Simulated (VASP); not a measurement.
# In2SbAs (P1) in VASP: further runs

The runs below take In2SbAs through single point, with PBE.

All numbers are computed with VASP 6.6.1; they aren't measurements. Logs are shortened: lines on timing, memory, paths and dates and some standing lists are left out, and cuts for length are marked.

## (1) The cell of the first run

The typed cell holds 16 atoms: a = 8.940 Å, b = 8.940 Å, c = 7.360 Å, α = 90.00°, β = 90.00°, γ = 120.00°.

## (2) Single point, PBE

Input file INCAR:

```
PREC     = Accurate       # precision mode
ENCUT    = 520            # plane-wave cutoff, eV
EDIFF    = 1E-7           # SCF threshold, eV
ISMEAR   = -1             # smearing method
SIGMA    = 0.069          # smearing width, eV
LREAL    = Auto         
LASPH    = True           # aspherical terms in the spheres
NELM     = 100            # most SCF steps
ALGO     = Normal         # electronic algorithm
ISIF     = 2              # what is computed and relaxed
LWAVE    = False          # write WAVECAR
LCHARG   = False          # write CHGCAR
GGA      = PE             # functional
NBANDS   = 86             # bands
```

Input file KPOINTS:

```
regular mesh
0
Gamma
  3 3 2
```

Input file POSCAR:

```
In2SbAs
1.0
    8.9403822642     -0.0000000001      0.0000000000
   -4.4701911321      7.7425981604      0.0000000000
    0.0000000000      0.0000000000      7.3600104855
As Sb In
4 4 8
Direct
    0.3342801633      0.1693376013      0.0029830121
    0.3317126984      0.6669588029     -0.0049232267
    0.8360347413      0.1698489283     -0.0025888550
    0.8331195601      0.6646721028      0.0005673905
    0.1633331911      0.3316426795      0.4960206249
    0.1641515909      0.8347179934      0.4962202170
    0.6638441895      0.3334796597      0.4986119255
    0.6682881783      0.8347635853      0.5019310784
    0.3378762515      0.1676919005      0.6406043863
    0.1662871478      0.3335386839      0.1110060919
    0.3328382504      0.6669527325      0.6419528898
    0.1675711830      0.8327526324      0.1118574493
    0.8308963918      0.1631042931      0.6407071035
    0.6668559927      0.3314503668      0.1094954962
    0.8324522942      0.6671264468      0.6409979998
    0.6711081302      0.8335270495      0.1114376130
```

Potentials or basis: VASP PAW PBE potentials, release 64 (As, Sb, In_d).

Run with:

```sh
cat potpaw_PBE.64/As/POTCAR potpaw_PBE.64/Sb/POTCAR potpaw_PBE.64/In_d/POTCAR > POTCAR
mpirun -np 1 vasp_std > vasp.out
```

OUTCAR:

```text
PREC = Accurate
   ENCUT = 520
   EDIFF = 1E-7
   ISMEAR = -1
   LREAL = Auto
   LASPH = True
   NELM = 100
   ISIF = 2
   GGA = PE

 ion  position               nearest neighbor table
   1  0.334  0.169  0.003-   9 2.67  14 2.69  10 2.69  12 2.73
   2  0.332  0.667  0.995-  11 2.60  12 2.70  10 2.72  16 2.76
   3  0.836  0.170  0.997-  13 2.63  10 2.69  14 2.69  16 2.74
   4  0.833  0.665  0.001-  15 2.65  16 2.69  14 2.70  12 2.72
   5  0.163  0.332  0.496-  13 2.79  11 2.81   9 2.83  10 2.83
   6  0.164  0.835  0.496-  15 2.78   9 2.79  11 2.82  12 2.83
[... 8 lines left out ...]
  15  0.832  0.667  0.641-   4 2.65   8 2.77   6 2.78   7 2.79
  16  0.671  0.834  0.111-   4 2.69   3 2.74   2 2.76   8 2.87

  LATTYP: Found a hexagonal cell.
 ALAT       =     8.9403822642
 C/A-ratio  =     0.8232321916

  Lattice vectors:

 A1 = (   8.9403822642,  -0.0000000001,   0.0000000000)
 A2 = (  -4.4701911321,   7.7425981604,   0.0000000000)
 A3 = (   0.0000000000,   0.0000000000,   7.3600104855)

Analysis of symmetry for initial positions (statically):
=====================================================================
 Subroutine PRICEL returns:
 Original cell was already a primitive cell.

 Routine SETGRP: Setting up the symmetry group for a
 hexagonal supercell.

 Subroutine GETGRP returns: Found  1 space group operations
 (whereof  1 operations were pure point group operations)
 out of a pool of 24 trial point group operations.

The static configuration has the point symmetry C_1 .

Analysis of symmetry for dynamics (positions and initial velocities):
=====================================================================
 Subroutine PRICEL returns:
 Original cell was already a primitive cell.

 Routine SETGRP: Setting up the symmetry group for a
 hexagonal supercell.

 Subroutine GETGRP returns: Found  1 space group operations
 (whereof  1 operations were pure point group operations)
 out of a pool of 24 trial point group operations.

The dynamic configuration has the point symmetry C_1 .

 Subroutine INISYM returns: Found  1 space group operations
 (whereof  1 operations are pure point group operations),
 and found     1 'primitive' translations

----------------------------------------------------------------------------------------

                                     Primitive cell

  volume of cell :     509.4731

  direct lattice vectors                    reciprocal lattice vectors
     8.940382264 -0.000000000  0.000000000     0.111852041  0.064577806  0.000000000
    -4.470191132  7.742598160  0.000000000     0.000000000  0.129155612  0.000000000
     0.000000000  0.000000000  7.360010486     0.000000000  0.000000000  0.135869372

  length of vectors
     8.940382264  8.940382264  7.360010486     0.129155612  0.129155612  0.135869372

  position of ions in fractional coordinates (direct lattice)
     0.334280163  0.169337601  0.002983012
     0.331712698  0.666958803  0.995076773
     0.836034741  0.169848928  0.997411145
     0.833119560  0.664672103  0.000567391
     0.163333191  0.331642679  0.496020625
     0.164151591  0.834717993  0.496220217
[... 8 lines left out ...]
     0.832452294  0.667126447  0.640998000
     0.671108130  0.833527049  0.111437613

  ion indices of the primitive-cell ions
   primitive index   ion index
                 1           1
                 2           2
                 3           3
                 4           4
                 5           5
                 6           6
[... 8 lines left out ...]
                15          15
                16          16

----------------------------------------------------------------------------------------

 KPOINTS: regular mesh

Automatic generation of k-mesh.
 Grid dimensions read from file:
 generate k-points for:    3    3    2

 Generating k-lattice:

  Cartesian coordinates                     Fractional coordinates (reciprocal lattice)
     0.037284014  0.021525935  0.000000000     0.333333333  0.000000000  0.000000000
     0.000000000  0.043051871  0.000000000     0.000000000  0.333333333  0.000000000
     0.000000000  0.000000000  0.067934686     0.000000000  0.000000000  0.500000000

  Length of vectors
     0.043051871  0.043051871  0.067934686

  Shift w.r.t. Gamma in fractional coordinates (k-lattice)
     0.000000000  0.000000000  0.000000000

 Subroutine IBZKPT returns following result:
 ===========================================

 Found     10 irreducible k-points:

 Following reciprocal coordinates:
            Coordinates               Weight
  0.000000  0.000000  0.000000      1.000000
  0.333333 -0.000000  0.000000      2.000000
  0.000000  0.333333  0.000000      2.000000
 -0.333333  0.333333  0.000000      2.000000
  0.333333  0.333333  0.000000      2.000000
  0.000000  0.000000  0.500000      1.000000
  0.333333 -0.000000  0.500000      2.000000
  0.000000  0.333333  0.500000      2.000000
 -0.333333  0.333333  0.500000      2.000000
[... 85 lines left out ...]

 k-point     2 :       0.3333   -0.0000    0.0000
  band No.  band energies     occupation
      1     -10.1305      2.00000
      2     -10.1211      2.00000
      3     -10.1141      2.00000
      4     -10.0916      2.00000
      5     -10.0400      2.00000
      6     -10.0346      2.00000
[... 76 lines left out ...]
     83       7.7383      0.00000
     84       8.1067      0.00000

 k-point     3 :       0.0000    0.3333    0.0000
  band No.  band energies     occupation
      1     -10.1278      2.00000
      2     -10.1251      2.00000
      3     -10.1132      2.00000
      4     -10.0914      2.00000
      5     -10.0402      2.00000
      6     -10.0347      2.00000
[... 76 lines left out ...]
     83       7.7341      0.00000
     84       8.0779      0.00000

 k-point     4 :      -0.3333    0.3333    0.0000
  band No.  band energies     occupation
      1     -10.1278      2.00000
      2     -10.1244      2.00000
      3     -10.1130      2.00000
      4     -10.0915      2.00000
      5     -10.0403      2.00000
      6     -10.0333      2.00000
[... 76 lines left out ...]
     83       7.7460      0.00000
     84       8.0733      0.00000

 k-point     5 :       0.3333    0.3333    0.0000
  band No.  band energies     occupation
      1     -10.1273      2.00000
      2     -10.1142      2.00000
      3     -10.1077      2.00000
      4     -10.0996      2.00000
      5     -10.0412      2.00000
      6     -10.0361      2.00000
[... 76 lines left out ...]
     83       7.9656      0.00000
     84       8.1282      0.00000

 k-point     6 :       0.0000    0.0000    0.5000
  band No.  band energies     occupation
      1     -10.1336      2.00000
      2     -10.1295      2.00000
      3     -10.1203      2.00000
      4     -10.0802      2.00000
      5     -10.0372      2.00000
      6     -10.0308      2.00000
[... 76 lines left out ...]
     83       7.2683      0.00000
     84       7.4206      0.00000

 k-point     7 :       0.3333   -0.0000    0.5000
  band No.  band energies     occupation
      1     -10.1292      2.00000
      2     -10.1196      2.00000
      3     -10.1121      2.00000
      4     -10.0882      2.00000
      5     -10.0387      2.00000
      6     -10.0331      2.00000
[... 76 lines left out ...]
     83       7.8233      0.00000
     84       7.8935      0.00000

 k-point     8 :       0.0000    0.3333    0.5000
  band No.  band energies     occupation
      1     -10.1265      2.00000
      2     -10.1237      2.00000
      3     -10.1113      2.00000
      4     -10.0879      2.00000
      5     -10.0389      2.00000
      6     -10.0331      2.00000
[... 76 lines left out ...]
     83       7.8309      0.00000
     84       7.8766      0.00000

 k-point     9 :      -0.3333    0.3333    0.5000
  band No.  band energies     occupation
      1     -10.1264      2.00000
      2     -10.1230      2.00000
      3     -10.1112      2.00000
      4     -10.0882      2.00000
      5     -10.0391      2.00000
      6     -10.0319      2.00000
[... 76 lines left out ...]
     83       7.8510      0.00000
     84       7.8783      0.00000

 k-point    10 :       0.3333    0.3333    0.5000
  band No.  band energies     occupation
      1     -10.1264      2.00000
      2     -10.1121      2.00000
      3     -10.1054      2.00000
      4     -10.0975      2.00000
      5     -10.0399      2.00000
      6     -10.0347      2.00000
[... 76 lines left out ...]
     83       7.7448      0.00000
     84       8.2467      0.00000
 [bands above 84 left out]

------------------------ aborting loop because EDIFF is reached ----------------------------------------

  FORCE on cell =-STRESS in cart. coord.  units (eV):
  Direction    XX          YY          ZZ          XY          YZ          ZX
  --------------------------------------------------------------------------------------
  -------------------------------------------------------------------------------------
  Total        5.3944536      5.2980419      5.7565953      0.4669563      0.2960741     -0.6547298
  in kB       16.9643335     16.6611407     18.1031870      1.4684716      0.9310858     -2.0589768
  external PRESSURE =      17.2428870 kB  Pullay stress =       0.0000000 kB

 VOLUME and BASIS-vectors are now :
 -----------------------------------------------------------------------------
  energy-cutoff  :      520.00
  volume of cell :      509.47
      direct lattice vectors                 reciprocal lattice vectors
     8.940382264 -0.000000000  0.000000000     0.111852041  0.064577806  0.000000000
    -4.470191132  7.742598160  0.000000000     0.000000000  0.129155612  0.000000000
     0.000000000  0.000000000  7.360010486     0.000000000  0.000000000  0.135869372

 POSITION                                       TOTAL-FORCE (eV/Angst)
 -----------------------------------------------------------------------------------
      2.23162      1.31111      0.02196         0.019116     -0.177208     -0.085881
     -0.01580      5.16399      7.32378         0.233335      0.044811      0.518379
      6.71521      1.31507      7.34096        -0.002678     -0.227557      0.241685
      4.47720      5.14629      0.00418         0.076503      0.050232      0.081364
     -0.02225      2.56778      3.65072         0.181563      0.073171      0.063021
     -2.26377      6.46289      3.65219         0.203913     -0.066156      0.033583
[... 8 lines left out ...]
      4.46026      5.16529      4.71775         0.085127     -0.076263      0.045800
      2.27394      6.45367      0.82018        -0.251922      0.050902      0.042233
 -----------------------------------------------------------------------------------
    total drift:                               -0.018991     -0.001040      0.007959

  FREE ENERGIE OF THE ION-ELECTRON SYSTEM (eV)
  ---------------------------------------------------
  free  energy   TOTEN  =       -58.0260474188 eV

  energy  without entropy=      -58.0113933180  energy(sigma->0) =      -58.01872037
```

Wall time 10 min (1 thread of AMD EPYC 9R45 (Zen 5), shared host); peak memory 0.73 GiB.

Results:

```
Free energy            : -58.0260 eV
Pressure               : 1.7 GPa
Largest force          : 0.570 eV/Å
Band gap on the k mesh : 0.04 eV
```

Forces on the atoms (eV/Å):
```
As   0.019 -0.177 -0.086
As   0.233  0.045  0.518
As  -0.003 -0.228  0.242
As   0.077  0.050  0.081
Sb   0.182  0.073  0.063
Sb   0.204 -0.066  0.034
Sb   0.397  0.083 -0.255
Sb  -0.183 -0.242 -0.383
In  -0.446 -0.069  0.129
In   0.003  0.135  0.005
In  -0.119 -0.050 -0.421
In  -0.065  0.073 -0.074
In  -0.092  0.348 -0.080
In  -0.040  0.049  0.140
In   0.085 -0.076  0.046
In  -0.252  0.051  0.042
```

Levels at points of the mesh, in eV from the valence-band top:
| k point | band 69 | band 70 | band 71 | band 72 | band 73 | band 74 | band 75 | band 76 |
| --- | --- | --- | --- | --- | --- | --- | --- | --- |
| (0.00, 0.00, 0.00) | -1.03 | -0.90 | -0.34 | 0.00 | 0.04 | 0.71 | 1.03 | 1.08 |
| (0.00, 0.00, 0.50) | -1.16 | -1.09 | -0.33 | -0.26 | 0.28 | 0.80 | 0.81 | 0.87 |

Caveat: the k points lie up to 0.43 Å⁻¹ apart; spin-orbit coupling is left out, which moves the levels of the heavy elements. A k mesh can miss the band edges.

## (3) Single point, PBE

Input file INCAR:

```
SYSTEM = In2SbAs
PREC     = Accurate       ! precision mode
ENCUT    = 520            ! plane-wave cutoff, eV
EDIFF    = 1E-6           ! SCF threshold, eV
ISMEAR   = -1             ! smearing method
SIGMA    = 0.069          ! smearing width, eV
LREAL    = Auto         
LASPH    = .True.         ! aspherical terms in the spheres
NELM     = 100            ! most SCF steps
ALGO     = Normal         ! electronic algorithm
ISIF     = 2              ! what is computed and relaxed
LWAVE    = .False.        ! write WAVECAR
LCHARG   = .True.         ! write CHGCAR
GGA      = PE             ! functional
LELF     = .True.         ! ELF
LVHAR    = .True.       
NBANDS   = 86             ! bands
```

Input file KPOINTS:

```
regular mesh
0
Gamma
  3 3 2
  0 0 0
```

Input file POSCAR:

```
In2SbAs
1.0
    8.9403822642     -0.0000000001      0.0000000000
   -4.4701911321      7.7425981604      0.0000000000
    0.0000000000      0.0000000000      7.3600104855
As Sb In
4 4 8
Direct
    0.3357064266      0.1720214549      0.0047518954
    0.3302334967      0.6679545926     -0.0086925148
    0.8389630017      0.1730344223     -0.0054778455
    0.8327233799      0.6625782320      0.0003115485
    0.1600907945      0.3300509657      0.4946604366
    0.1619266789      0.8358616663      0.4952052728
    0.6606812322      0.3328024969      0.4987256482
    0.6690693170      0.8353641589      0.5056412633
    0.3425327955      0.1679753970      0.6404490876
    0.1665048304      0.3335423002      0.1101393811
    0.3326137086      0.6680606294      0.6438270719
    0.1690722184      0.8332941819      0.1125938613
    0.8284022899      0.1595131214      0.6406678373
    0.6664957502      0.3292601459      0.1072032440
    0.8317721151      0.6680847815      0.6421103624
    0.6756736915      0.8342064080      0.1116378844
```

Potentials or basis: VASP PAW PBE potentials, release 64 (As, Sb, In_d).

Run with:

```sh
cat potpaw_PBE.64/As/POTCAR potpaw_PBE.64/Sb/POTCAR potpaw_PBE.64/In_d/POTCAR > POTCAR
mpirun -np 1 vasp_std > vasp.out
```

It took 9.6 min on 1 thread of AMD EPYC 9R45 (Zen 5), shared host; peak memory 0.73 GiB.

The run converged. Its results:

```yaml
Free_energy: -57.8550 eV
Pressure: 1.9 GPa
Largest_force: 1.019 eV/Å
Band_gap_on_the_k_mesh: 0.09 eV
```

Forces on the atoms (eV/Å):
```
As   0.016 -0.345 -0.242
As   0.443  0.044  0.917
As  -0.021 -0.422  0.387
As   0.173  0.114  0.142
Sb   0.363  0.159  0.185
Sb   0.344 -0.124  0.116
Sb   0.839  0.292 -0.421
Sb  -0.327 -0.465 -0.659
In  -0.957 -0.156  0.268
In  -0.015  0.284  0.041
In  -0.219 -0.145 -0.789
In  -0.153  0.099 -0.155
In  -0.178  0.686 -0.147
In  -0.030  0.111  0.264
In   0.166 -0.218  0.031
In  -0.443  0.086  0.062
```

Stress tensor (GPa, compression positive):
```
 1.86  0.31 -0.42
 0.31  1.69  0.14
-0.42  0.14  2.03
```

Levels at points of the mesh, in eV from the valence-band top:
```csv
k point,band 69,band 70,band 71,band 72,band 73,band 74,band 75,band 76
"(0.00, 0.00, 0.00)",-1.00,-0.89,-0.34,0.00,0.09,0.72,0.98,1.09
"(0.00, 0.00, 0.50)",-1.18,-1.06,-0.34,-0.20,0.30,0.77,0.79,0.90
```

Caveat: the k points lie up to 0.43 Å⁻¹ apart; spin-orbit coupling is left out, which moves the levels of the heavy elements; forces of over 1 eV/Å act on the atoms, so gaps and moduli don't describe the material at rest. A k mesh can miss the band edges.

## (4) Single point, PBE

Input file INCAR:

```
SYSTEM = In2SbAs
ALGO = Normal
EDIFF = 1E-7
ENCUT = 520
GGA = PE
ISIF = 2
ISMEAR = -1
LASPH = .TRUE.
LCHARG = .FALSE.
LREAL = Auto
LWAVE = .FALSE.
NBANDS = 86
NELM = 100
PREC = Accurate
SIGMA = 0.069
```

Input file KPOINTS:

```
k-points
0
G
  3 3 2
  0 0 0
```

Input file POSCAR:

```
In2SbAs
1.0
    8.9403822642     -0.0000000001      0.0000000000
   -4.4701911321      7.7425981604      0.0000000000
    0.0000000000      0.0000000000      7.3600104855
As Sb In
4 4 8
Direct
    0.3370644452      0.1740138093      0.0069953705
    0.3288898974      0.6687272015     -0.0097525676
    0.8411043320      0.1754310339     -0.0071558322
    0.8328437253      0.6614301678      0.0004338309
    0.1573287834      0.3291285363      0.4934211720
    0.1605594451      0.8373567717      0.4945367955
    0.6591564072      0.3324017270      0.4990344793
    0.6693386067      0.8365197142      0.5081064772
    0.3470721839      0.1681095897      0.6405538429
    0.1666114071      0.3333299684      0.1105100328
    0.3323658445      0.6697120130      0.6449061464
    0.1703989185      0.8342053748      0.1136751098
    0.8261993132      0.1565151613      0.6397153930
    0.6666230795      0.3274424098      0.1056793331
    0.8308521312      0.6697453352      0.6430840023
    0.6793685052      0.8355347735      0.1120961718
```

Run with:

```sh
cat potpaw_PBE.64/As/POTCAR potpaw_PBE.64/Sb/POTCAR potpaw_PBE.64/In_d/POTCAR > POTCAR
mpirun -np 1 vasp_std > vasp.out
```

Wall time 11 min (1 thread of AMD EPYC 9R45 (Zen 5), shared host); peak memory 0.73 GiB.

The run converged. Its results:

* Free energy: -57.6593 eV
* Pressure: 2.0 GPa
* Largest force: 1.498 eV/Å
* Band gap on the k mesh: 0.12 eV

Forces on the atoms (eV/Å):
```
As   0.009 -0.449 -0.394
As   0.595  0.032  1.084
As   0.001 -0.548  0.410
As   0.216  0.158  0.194
Sb   0.529  0.221  0.324
Sb   0.393 -0.181  0.196
Sb   1.168  0.540 -0.580
Sb  -0.420 -0.724 -0.884
In  -1.413 -0.253  0.429
In  -0.036  0.401  0.029
In  -0.275 -0.253 -0.973
In  -0.214  0.115 -0.217
In  -0.210  1.002 -0.064
In  -0.052  0.184  0.369
In   0.282 -0.331  0.027
In  -0.574  0.086  0.051
```

Stress tensor (GPa, compression positive):
```
 2.04  0.44 -0.57
 0.44  1.80  0.17
-0.57  0.17  2.16
```

Levels at points of the mesh, in eV from the valence-band top:
```csv
k point,band 69,band 70,band 71,band 72,band 73,band 74,band 75,band 76
"(0.00, 0.00, 0.00)",-0.97,-0.88,-0.34,0.00,0.12,0.72,0.95,1.10
"(0.00, 0.00, 0.50)",-1.19,-1.02,-0.35,-0.15,0.30,0.74,0.78,0.92
```

Caveat: the k points lie up to 0.43 Å⁻¹ apart; spin-orbit coupling is left out, which moves the levels of the heavy elements; forces of over 1 eV/Å act on the atoms, so gaps and moduli don't describe the material at rest.
